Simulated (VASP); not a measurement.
# CoO (Fm-3m) in VASP: further runs

CoO is run at these levels: r2SCAN+U; tasks: single point.

Program: VASP 6.6.1. These are calculated values, not measurements. Logs are shortened: lines on timing, memory, paths and dates and some standing lists are left out, and cuts for length are marked.

**1. The cell of the first run**

It takes space group Fm-3m (No. 225, cubic). Conventional cell: a = 4.263 Å, b = 4.263 Å, c = 4.263 Å, α = 90.00°, β = 90.00°, γ = 90.00°. Within 2.8 Å of Co (site symmetry m-3m) lie 6 O at 2.13 Å. Within 2.8 Å of O (site symmetry m-3m) lie 6 Co at 2.13 Å.

**2. Single point, r2SCAN+U, collinear spin, ferromagnetic start**

POSCAR

```
CoO
1.0
    0.0000000000      2.1315016600      2.1315016600
    2.1315016600      0.0000000000      2.1315016600
    2.1315016600      2.1315016600      0.0000000000
Co O
1 1
Direct
    0.0000000000      0.0000000000      0.0000000000
    0.5000000000      0.5000000000      0.5000000000
```

INCAR.step1

```
PREC = Accurate
ENCUT = 660
ISMEAR = 0
SIGMA = 0.05
LREAL = F
LASPH = T
NELM = 200
ISPIN = 2
MAGMOM = 3 0
LMAXMIX = 4
LDAU = T
LDAUTYPE = 2
LDAUL = 2 -1
LDAUU = 4 0
LDAUJ = 0 0
NBANDS = 18
GGA = PE
ALGO = Normal
EDIFF = 1E-5
LWAVE = T
LCHARG = F
GGA_COMPAT = F
```

INCAR.step2

```
PREC = Accurate
ENCUT = 660
EDIFF = 1E-6
ISMEAR = 0
SIGMA = 0.05
LREAL = F
LASPH = T
NELM = 200
ALGO = Normal
ISIF = 2
LWAVE = F
LCHARG = T
ISPIN = 2
MAGMOM = 3 0
LORBIT = 11
LMAXMIX = 4
LDAU = T
LDAUTYPE = 2
LDAUL = 2 -1
LDAUU = 4 0
LDAUJ = 0 0
LDAUPRINT = 1
METAGGA = R2SCAN
LMIXTAU = T
LELF = T
LVHAR = T
NBANDS = 18
ISTART = 1
GGA_COMPAT = F
```

KPOINTS

```
Automatic mesh
0
Gamma
  8 8 8
```

Potentials or basis: VASP PAW PBE potentials, release 64 (Co, O).

Started as:

```
> cat potpaw_PBE.64/Co/POTCAR potpaw_PBE.64/O/POTCAR > POTCAR
> cp INCAR.step1 INCAR
> mpirun -np 1 vasp_std > vasp.out
> cp INCAR.step2 INCAR
> mpirun -np 1 vasp_std > vasp.out
```

OUTCAR:

```text
PREC = Accurate
   ENCUT = 660
   EDIFF = 1E-6
   ISMEAR = 0
   LREAL = F
   LASPH = T
   NELM = 200
   ISIF = 2
   ISPIN = 2
   LORBIT = 11
   METAGGA = R2SCAN
   ISTART = 1

 ion  position               nearest neighbor table
   1  0.000  0.000  0.000-   2 2.13   2 2.13   2 2.13   2 2.13   2 2.13   2 2.13
   2  0.500  0.500  0.500-   1 2.13   1 2.13   1 2.13   1 2.13   1 2.13   1 2.13

  LATTYP: Found a face centered cubic cell.
 ALAT       =     4.2630033200

  Lattice vectors:

 A1 = (   0.0000000000,   2.1315016600,   2.1315016600)
 A2 = (   2.1315016600,   0.0000000000,   2.1315016600)
 A3 = (   2.1315016600,   2.1315016600,   0.0000000000)

Analysis of symmetry for initial positions (statically):
=====================================================================
 Subroutine PRICEL returns:
 Original cell was already a primitive cell.

 Routine SETGRP: Setting up the symmetry group for a
 face centered cubic supercell.

 Subroutine GETGRP returns: Found 48 space group operations
 (whereof 48 operations were pure point group operations)
 out of a pool of 48 trial point group operations.

The static configuration has the point symmetry O_h .

Analysis of symmetry for dynamics (positions and initial velocities):
=====================================================================
 Subroutine PRICEL returns:
 Original cell was already a primitive cell.

 Routine SETGRP: Setting up the symmetry group for a
 face centered cubic supercell.

 Subroutine GETGRP returns: Found 48 space group operations
 (whereof 48 operations were pure point group operations)
 out of a pool of 48 trial point group operations.

The dynamic configuration has the point symmetry O_h .

Analysis of structural, dynamic, and magnetic symmetry:
=====================================================================
 Subroutine PRICEL returns:
 Original cell was already a primitive cell.

 Routine SETGRP: Setting up the symmetry group for a
 face centered cubic supercell.

 Subroutine GETGRP returns: Found 48 space group operations
 (whereof 48 operations were pure point group operations)
 out of a pool of 48 trial point group operations.

The overall configuration has the point symmetry O_h .

 Subroutine INISYM returns: Found 48 space group operations
 (whereof 48 operations are pure point group operations),
 and found     1 'primitive' translations

----------------------------------------------------------------------------------------

                                     Primitive cell

  volume of cell :      19.3681

  direct lattice vectors                    reciprocal lattice vectors
     0.000000000  2.131501660  2.131501660    -0.234576407  0.234576407  0.234576407
     2.131501660  0.000000000  2.131501660     0.234576407 -0.234576407  0.234576407
     2.131501660  2.131501660  0.000000000     0.234576407  0.234576407 -0.234576407

  length of vectors
     3.014398556  3.014398556  3.014398556     0.406298254  0.406298254  0.406298254

  position of ions in fractional coordinates (direct lattice)
     0.000000000  0.000000000  0.000000000
     0.500000000  0.500000000  0.500000000

  ion indices of the primitive-cell ions
   primitive index   ion index
                 1           1
                 2           2

----------------------------------------------------------------------------------------

 KPOINTS: Automatic mesh

Automatic generation of k-mesh.
[... 65 lines left out ...]
   NELM   =    200;   NELMIN=  2; NELMDL=  0     # of ELM steps
   EDIFF  = 0.1E-05   stopping-criterion for ELM
   LREAL  =      F    real-space projection
   EDIFFG = 0.1E-04   stopping-criterion for IOM
   NSW    =      0    number of steps for IOM
   IBRION =     -1    ionic relax: 0-MD 1-quasi-New 2-CG
   NFREE  =      0    steps in history (QN), initial steepest desc. (CG)
   ISIF   =      2    stress and relaxation
   ISYM   =      2    0-nonsym 1-usesym 2-fastsym
   POTIM  = 0.5000    time-step for ionic-motion
   TEBEG  =    0.0;   TEEND  =   0.0 temperature during run
   PSTRESS=    0.0 pullay stress
   NELECT =      15.0000    total number of electrons
   NUPDOWN=      -1.0000    fix difference up-down
   EMIN   =  10.00;   EMAX   =-10.00  energy-range for DOS
   EFERMI =   0.00;   METHOD = LEGACY
   ISMEAR =     0;   SIGMA  =   0.05  broadening in eV -4-tet -1-fermi 0-gaus
   EFERMI_NEDOS =   21; number of points for ismear=-14 and -15
   IALGO  =     38    algorithm
   IMIX   =      4    mixing-type and parameters
     AMIX     =   0.40;   BMIX     =  1.00
     AMIX_MAG =   1.60;   BMIX_MAG =  1.00
  volume/ion in A,a.u.               =       9.68        65.35
  Fermi-wavevector in a.u.,A,eV,Ry     =   1.503406  2.841025 30.752286  2.260229
  Thomas-Fermi vector in A             =   2.614520
   LORBIT       =     11    0 simple, 1 ext, 2 COOP (PROOUT), +10 PAW based schemes
 LDA+U is selected, type is set to LDAUTYPE =  2
   angular momentum for each species LDAUL =     2   -1
   U (eV)           for each species LDAUU =   4.0  0.0
   J (eV)           for each species LDAUJ =   0.0  0.0
   METAGGA = R2SCAN    functional components
   LHFCALC =     F    Hartree Fock is set to
   AEXX    =    0.0000 exact exchange contribution
   IVDW    =     0    specifies the selected vdW correction
   LEPSILON=     F    determine dielectric tensor
   LRPA    =     F    only Hartree local field effects (RPA)
 spin polarized calculation
 Gauss-broadening in eV      SIGMA  =   0.05
  energy-cutoff  :      660.00
  volume of cell :       19.37
 maximum number of plane-waves:       757
 NGX is ok and might be reduce to    28

atom =   1  type =  1  l = 2

 onsite density matrix

spin component  1

  0.9725  0.0000  0.0000 -0.0000 -0.0000
  0.0000  0.9725 -0.0000  0.0000 -0.0000
  0.0000 -0.0000  1.0169  0.0000 -0.0000
 -0.0000  0.0000  0.0000  0.9725  0.0000
 -0.0000 -0.0000 -0.0000  0.0000  1.0169

spin component  2

  0.6603 -0.0000 -0.0000  0.0000  0.0000
 -0.0000  0.6603  0.0000 -0.0000  0.0000
 -0.0000  0.0000  0.1068  0.0000  0.0000
  0.0000 -0.0000  0.0000  0.6603 -0.0000
  0.0000  0.0000  0.0000 -0.0000  0.1068

 occupancies and eigenvectors

  o =  0.1068  v =  0.0000  0.0000  0.0000  0.0000  0.0000  0.0000 -0.0000  1.0000  0.0000 -0.0083      0.0000  0.0000  0.0000  0.0000  0.0000  0.0000  0.0000  0.0000  0.0000  0.0000
  o =  0.1068  v =  0.0000  0.0000  0.0000  0.0000  0.0000  0.0000 -0.0000  0.0083  0.0000  1.0000      0.0000  0.0000  0.0000  0.0000  0.0000  0.0000  0.0000  0.0000  0.0000  0.0000
  o =  0.6603  v =  0.0000  0.0000  0.0000  0.0000  0.0000  0.0000 -0.2296 -0.0000 -0.9733 -0.0000      0.0000  0.0000  0.0000  0.0000  0.0000  0.0000  0.0000  0.0000  0.0000  0.0000
  o =  0.6603  v =  0.0000  0.0000  0.0000  0.0000  0.0000  0.0000  0.9733  0.0000 -0.2296 -0.0000      0.0000  0.0000  0.0000  0.0000  0.0000  0.0000  0.0000  0.0000  0.0000  0.0000
  o =  0.6603  v =  0.0000  0.0000  0.0000  0.0000  0.0000  1.0000  0.0000  0.0000  0.0000  0.0000      0.0000  0.0000  0.0000  0.0000  0.0000  0.0000  0.0000  0.0000  0.0000  0.0000
  o =  0.9725  v =  1.0000  0.0000  0.0000  0.0000  0.0000  0.0000  0.0000  0.0000  0.0000  0.0000      0.0000  0.0000  0.0000  0.0000  0.0000  0.0000  0.0000  0.0000  0.0000  0.0000
  o =  0.9725  v =  0.0000  0.5937 -0.0000 -0.8047  0.0000  0.0000  0.0000  0.0000  0.0000  0.0000      0.0000  0.0000  0.0000  0.0000  0.0000  0.0000  0.0000  0.0000  0.0000  0.0000
  o =  0.9725  v =  0.0000  0.8047 -0.0000  0.5937  0.0000  0.0000  0.0000  0.0000  0.0000  0.0000      0.0000  0.0000  0.0000  0.0000  0.0000  0.0000  0.0000  0.0000  0.0000  0.0000
  o =  1.0169  v =  0.0000 -0.0000  0.0033 -0.0000  1.0000  0.0000  0.0000  0.0000  0.0000  0.0000      0.0000  0.0000  0.0000  0.0000  0.0000  0.0000  0.0000  0.0000  0.0000  0.0000
  o =  1.0169  v =  0.0000  0.0000  1.0000 -0.0000 -0.0033  0.0000  0.0000  0.0000  0.0000  0.0000      0.0000  0.0000  0.0000  0.0000  0.0000  0.0000  0.0000  0.0000  0.0000  0.0000

 number of electron      14.9999998 magnetization       3.0000000

 Free energy of the ion-electron system (eV)
  ---------------------------------------------------
  ext. energy  EPLUGINS =         0.00000000
  ---------------------------------------------------
  free energy    TOTEN  =       -19.08930675 eV

  energy without entropy =      -19.08168715  energy(sigma->0) =      -19.08549695

 E-fermi :   7.1127     XC(G=0): -13.0629

 val. band max:        7.1062108006   @ k =   0.3750   0.0000   0.0000
 cond. band min:       7.1142834983   @ k =  -0.2500   0.2500   0.0000
 fundamental gap:      0.0080726977
 Fermi energy:         7.1127224438

 spin component 1

 k-point     1 :       0.0000    0.0000    0.0000
  band No.  band energies     occupation
      1     -13.3692      1.00000
      2       1.5917      1.00000
      3       1.5917      1.00000
      4       2.2811      1.00000
      5       2.2811      1.00000
      6       2.2811      1.00000
[... 1001 lines left out ...]
     17      37.2943      0.00000
     18      39.2195      0.00000

 [... further k-points ...]

------------------------ aborting loop because EDIFF is reached ----------------------------------------

  FORCE on cell =-STRESS in cart. coord.  units (eV):
  Direction    XX          YY          ZZ          XY          YZ          ZX
  --------------------------------------------------------------------------------------
  -------------------------------------------------------------------------------------
  Total       -0.9711350     -0.9711350     -0.9711350      0.0000000      0.0000000     -0.0000000
  in kB      -80.3346993    -80.3346993    -80.3346993      0.0000000      0.0000000     -0.0000000
  external PRESSURE =     -80.3346993 kB  Pullay stress =       0.0000000 kB

 VOLUME and BASIS-vectors are now :
 -----------------------------------------------------------------------------
  energy-cutoff  :      660.00
  volume of cell :       19.37
      direct lattice vectors                 reciprocal lattice vectors
     0.000000000  2.131501660  2.131501660    -0.234576407  0.234576407  0.234576407
     2.131501660  0.000000000  2.131501660     0.234576407 -0.234576407  0.234576407
     2.131501660  2.131501660  0.000000000     0.234576407  0.234576407 -0.234576407

 POSITION                                       TOTAL-FORCE (eV/Angst)
 -----------------------------------------------------------------------------------
      0.00000      0.00000      0.00000         0.000000     -0.000000      0.000000
      2.13150      2.13150      2.13150        -0.000000      0.000000     -0.000000
 -----------------------------------------------------------------------------------
    total drift:                                0.000000      0.000000      0.000000

  FREE ENERGIE OF THE ION-ELECTRON SYSTEM (eV)
  ---------------------------------------------------
  free  energy   TOTEN  =       -19.0893067528 eV

  energy  without entropy=      -19.0816871458  energy(sigma->0) =      -19.08549695

 total charge

# of ion       s       p       d       tot
------------------------------------------
    1        0.296   0.367   7.122   7.785
    2        1.551   3.491   0.000   5.042
--------------------------------------------------
tot          1.847   3.857   7.122  12.826

 magnetization (x)

# of ion       s       p       d       tot
------------------------------------------
    1        0.025   0.021   2.756   2.801
    2        0.022   0.198   0.000   0.219
--------------------------------------------------
tot          0.046   0.218   2.756   3.020
```

It took 4 min on 1 thread of Intel Xeon 8481C, shared host; peak memory 0.2 GiB.

What came out:

| Property | Result |
| --- | --- |
| Free energy | -19.0893 eV |
| Pressure | -8.0 GPa |
| Band gap on the k mesh | zero (filled and empty bands overlap) |
| Net moment | 3.00 μB per cell |
| Site moments | Co +2.80; O +0.22 μB |
| Valence electrons inside the program's atomic spheres | Co 7.79; O 5.04 |

Eigenvalues of the final occupation matrices:
```tsv
site	spin	trace	eigenvalues
site 1 d	1	4.95	0.97 0.97 0.97 1.02 1.02
site 1 d	2	2.19	0.11 0.11 0.66 0.66 0.66
```

Caveat: the cell stands under tension; the PAW data sets were made with another functional, which shifts forces and pressure a little; a cell with one magnetic atom can't hold antiferromagnetic order, which such compounds often take.

**3. Single point, r2SCAN+U, collinear spin, ferromagnetic start**

POSCAR is that of step 2.

INCAR.step1

```
SYSTEM = CoO
ALGO     = Normal         ! electronic algorithm
EDIFF    = 1E-5           ! SCF threshold, eV
ENCUT    = 660            ! plane-wave cutoff, eV
GGA      = PE             ! functional
GGA_COMPAT= .False.      
ISMEAR   = 0              ! smearing method
ISPIN    = 2              ! spin polarisation
LASPH    = .True.         ! aspherical terms in the spheres
LCHARG   = .False.        ! write CHGCAR
LDAU     = .True.         ! DFT+U
LDAUJ    = 0 0          
LDAUL    = 2 -1           ! shell
LDAUTYPE = 2            
LDAUU    = 4 0            ! U, eV
LMAXMIX  = 4              ! l up to which the mixer works
LREAL    = .False.        ! projectors in reciprocal space
LWAVE    = .True.         ! write WAVECAR
MAGMOM   = 2.92 0.21      ! initial moments
NBANDS   = 18             ! bands
NELM     = 200            ! most SCF steps
PREC     = Accurate       ! precision mode
SIGMA    = 0.05           ! smearing width, eV
```

INCAR.step2

```
SYSTEM = CoO
ALGO     = Normal         ! electronic algorithm
EDIFF    = 1E-6           ! SCF threshold, eV
ENCUT    = 660            ! plane-wave cutoff, eV
GGA_COMPAT= .False.      
ISIF     = 2              ! what is computed and relaxed
ISMEAR   = 0              ! smearing method
ISPIN    = 2              ! spin polarisation
ISTART   = 1            
LASPH    = .True.         ! aspherical terms in the spheres
LCHARG   = .True.         ! write CHGCAR
LDAU     = .True.         ! DFT+U
LDAUJ    = 0 0          
LDAUL    = 2 -1           ! shell
LDAUPRINT= 1            
LDAUTYPE = 2            
LDAUU    = 4 0            ! U, eV
LELF     = .True.         ! ELF
LMAXMIX  = 4              ! l up to which the mixer works
LMIXTAU  = .True.       
LORBIT   = 11             ! projections on sites
LREAL    = .False.        ! projectors in reciprocal space
LVHAR    = .True.       
LWAVE    = .False.        ! write WAVECAR
MAGMOM   = 2.92 0.21      ! initial moments
METAGGA  = R2SCAN         ! meta-GGA
NBANDS   = 18             ! bands
NELM     = 200            ! most SCF steps
PREC     = Accurate       ! precision mode
SIGMA    = 0.05           ! smearing width, eV
```

KPOINTS

```
k-points
0
Gamma
  8 8 8
  0 0 0
```

Potentials or basis: VASP PAW PBE potentials, release 64 (Co, O).

Started as:

```
> cat potpaw_PBE.64/Co/POTCAR potpaw_PBE.64/O/POTCAR > POTCAR
> cp INCAR.step1 INCAR
> mpirun -np 1 vasp_std > vasp.out
> cp INCAR.step2 INCAR
> mpirun -np 1 vasp_std > vasp.out
```

OUTCAR:

```text
SYSTEM = CoO
   EDIFF = 1E-6
   ENCUT = 660
   ISIF = 2
   ISMEAR = 0
   ISPIN = 2
   ISTART = 1
   LASPH = .True.
   LORBIT = 11
   LREAL = .False.
   METAGGA = R2SCAN
   NELM = 200
   PREC = Accurate

 ion  position               nearest neighbor table
   1  0.000  0.000  0.000-   2 2.13   2 2.13   2 2.13   2 2.13   2 2.13   2 2.13
   2  0.500  0.500  0.500-   1 2.13   1 2.13   1 2.13   1 2.13   1 2.13   1 2.13

  LATTYP: Found a face centered cubic cell.
 ALAT       =     4.2630033200

  Lattice vectors:

 A1 = (   0.0000000000,   2.1315016600,   2.1315016600)
[... 1260 lines left out ...]
  external PRESSURE =     -80.3358186 kB  Pullay stress =       0.0000000 kB

 VOLUME and BASIS-vectors are now :
 -----------------------------------------------------------------------------
  energy-cutoff  :      660.00
  volume of cell :       19.37
      direct lattice vectors                 reciprocal lattice vectors
     0.000000000  2.131501660  2.131501660    -0.234576407  0.234576407  0.234576407
     2.131501660  0.000000000  2.131501660     0.234576407 -0.234576407  0.234576407
     2.131501660  2.131501660  0.000000000     0.234576407  0.234576407 -0.234576407

 POSITION                                       TOTAL-FORCE (eV/Angst)
 -----------------------------------------------------------------------------------
      0.00000      0.00000      0.00000        -0.000000     -0.000000      0.000000
      2.13150      2.13150      2.13150         0.000000      0.000000     -0.000000
 -----------------------------------------------------------------------------------
    total drift:                                0.000000      0.000000      0.000000

  FREE ENERGIE OF THE ION-ELECTRON SYSTEM (eV)
  ---------------------------------------------------
  free  energy   TOTEN  =       -19.0893067512 eV

  energy  without entropy=      -19.0816871446  energy(sigma->0) =      -19.08549695

 total charge

# of ion       s       p       d       tot
------------------------------------------
    1        0.296   0.367   7.122   7.785
    2        1.551   3.491   0.000   5.042
--------------------------------------------------
tot          1.847   3.857   7.122  12.826

 magnetization (x)

# of ion       s       p       d       tot
------------------------------------------
    1        0.025   0.021   2.756   2.801
    2        0.022   0.198   0.000   0.219
--------------------------------------------------
tot          0.046   0.218   2.756   3.020
```

OUTCAR.step1:

```text
SYSTEM = CoO
   EDIFF = 1E-5
   ENCUT = 660
   GGA = PE
   ISMEAR = 0
   ISPIN = 2
[... 1255 lines left out ...]
      0.00000      0.00000      0.00000         0.000000      0.000000      0.000000
      2.13150      2.13150      2.13150         0.000000      0.000000     -0.000000
 -----------------------------------------------------------------------------------
    total drift:                                0.000000      0.000000      0.000000

  FREE ENERGIE OF THE ION-ELECTRON SYSTEM (eV)
  ---------------------------------------------------
  free  energy   TOTEN  =       -10.9664174671 eV

  energy  without entropy=      -10.9598208095  energy(sigma->0) =      -10.96311914
```

Run time: 2.4 min. Hardware: 1 thread of Intel Xeon 8481C, shared host; peak memory 0.2 GiB.

What came out:

```yaml
Free_energy: -19.0893 eV
Pressure: -8.0 GPa
Band_gap_on_the_k_mesh: zero (filled and empty bands overlap)
Net_moment: 3.00 μB per cell
Site_moments: Co +2.80; O +0.22 μB
Valence_electrons_inside_the_program's_atomic_spheres: Co 7.79; O 5.04
```

Levels at points of the mesh, in eV from the Fermi level:
Spin up:
```
           k point  band 6  band 7  band 8  band 9  band 10  band 11  band 12  band 13
(0.00, 0.00, 0.00)   -4.83   -2.50   -2.50   -2.50     2.06    18.11    18.11    18.11
(0.50, 0.00, 0.00)   -4.27   -3.19   -0.52   -0.52     6.22    10.63    14.71    14.71
(0.50, 0.50, 0.00)   -3.98   -3.98   -3.75   -3.75     6.94    11.28    11.66    17.30
```
Spin down:
| k point | band 2 | band 3 | band 4 | band 5 | band 6 | band 7 | band 8 | band 9 | band 10 | band 11 |
| --- | --- | --- | --- | --- | --- | --- | --- | --- | --- | --- |
| (0.00, 0.00, 0.00) | -1.94 | -1.94 | -1.94 | -1.14 | -1.14 | -1.14 | 2.79 | 3.28 | 3.28 | 18.46 |
| (0.50, 0.00, 0.00) | -7.13 | -3.63 | -3.63 | -0.08 | -0.08 | 0.21 | 5.58 | 5.58 | 6.65 | 11.71 |
| (0.50, 0.50, 0.00) | -5.86 | -3.24 | -3.24 | -2.16 | 0.01 | 0.01 | 3.83 | 4.19 | 8.13 | 11.94 |

Eigenvalues of the final occupation matrices:
```tsv
site	spin	trace	eigenvalues
site 1 d	1	4.95	0.97 0.97 0.97 1.02 1.02
site 1 d	2	2.19	0.11 0.11 0.66 0.66 0.66
```

Caveat: the cell stands under tension; the PAW data sets were made with another functional, which shifts forces and pressure a little; a cell with one magnetic atom can't hold antiferromagnetic order, which such compounds often take. The state reached can hang on the start; a lower one may exist.
